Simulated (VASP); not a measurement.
MgSe, 22 atoms in the cell. The cell holds a slab with vacuum, 22 atoms: a = 3.895 Å, b = 5.508 Å, c = 33.475 Å, α = 90.00°, β = 90.00°, γ = 90.00°. 

- Program: VASP 6.6.1
- Task: single point
- Functional: PBE
- Potentials or basis: VASP PAW PBE potentials, release 64 (Mg, Se)
- Cutoff: 520 eV
- k mesh: 5 × 4 × 1
- Occupations: gaussian, width 0.03 eV
- Spin: no spin polarisation
- Dipole correction: yes
- Further INCAR settings: ALGO = Normal; EDIFF = 1e-06; NBANDS = 61; NELMDL = -8

Potentials or basis: VASP PAW PBE potentials, release 64 (Mg, Se).

Run with:

```console
$ cat potpaw_PBE.64/Mg/POTCAR potpaw_PBE.64/Se/POTCAR > POTCAR
$ mpirun -np 1 vasp_std > vasp.out
```

Hardware: 1 thread of Oxide Virtual Turin-like Processor, with other jobs on the host.

Problem. Estimate the wall time of this run.

Solution. Run time: 21 min on 1 thread of Oxide Virtual Turin-like Processor, on a shared host, peak memory 0.75 GiB. Counts: scf iterations 28, k points 9.
